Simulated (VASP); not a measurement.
Here is a VASP 6.6.1 calculation.

Contents of POSCAR:

```
WSeS
1.0
    3.2644167803      0.0000000000      0.0000000000
   -1.6322083901      2.8270678603      0.0000000000
    0.0000000000      0.0000000000     26.0000000000
S W Se
1 1 1
Direct
    0.6666666667      0.3333333333      0.2932857262
    0.3333333333      0.6666666667      0.3517266935
    0.6666666667      0.3333333333      0.4165753804
```

File INCAR.step1:

```
PREC = Accurate
ENCUT = 440
ISMEAR = 0
SIGMA = 0.04
LREAL = False
LASPH = True
NELM = 120
LDIPOL = True
IDIPOL = 3
DIPOL = 0.5 0.5 0.354
NBANDS = 20
GGA = PE
ALGO = Normal
EDIFF = 1E-5
LWAVE = True
LCHARG = False
GGA_COMPAT = False
NELMDL = -8
```

The input INCAR.step2:

```
PREC = Accurate
ENCUT = 440
EDIFF = 1E-6
ISMEAR = 0
SIGMA = 0.04
LREAL = False
LASPH = True
NELM = 120
ALGO = Normal
ISIF = 2
LWAVE = False
LCHARG = True
LDIPOL = True
IDIPOL = 3
DIPOL = 0.5 0.5 0.354
METAGGA = R2SCAN
LMIXTAU = True
LUSE_VDW = True
IVDW_NL = 2
BPARAM = 11.95
CPARAM = 0.0093
LELF = True
LVHAR = True
LVACPOTAV = True
NBANDS = 20
ISTART = 1
GGA_COMPAT = False
```

File KPOINTS:

```
Automatic mesh
0
Gamma
  12 12 1
```

Potentials or basis: VASP PAW PBE potentials, release 64 (S, W_sv, Se).

Command:

```bash
$ cat potpaw_PBE.64/S/POTCAR potpaw_PBE.64/W_sv/POTCAR potpaw_PBE.64/Se/POTCAR > POTCAR
$ cp INCAR.step1 INCAR
$ mpirun -np 1 vasp_std > vasp.out
$ cp INCAR.step2 INCAR
$ mpirun -np 1 vasp_std > vasp.out
```

What does it give for the largest force?

0.086 eV/Å.

Estimate the band gap on the k mesh.

1.66 eV (least direct gap 1.72 eV).

Forces in eV/Å, atoms in the order of the input:
```
S    0.000  0.000 -0.033
W    0.000  0.000 -0.053
Se   0.000  0.000  0.086
```

Caveat: the PAW data sets were made with another functional, which shifts forces and pressure a little; spin-orbit coupling is left out, which moves the levels of the heavy elements.

Time and hardware: the VASP run behind this (3 atoms in its input) took 12 min of wall time on one MPI rank of Intel Xeon (Emerald Rapids). The host was shared with other jobs, which can slow a run.
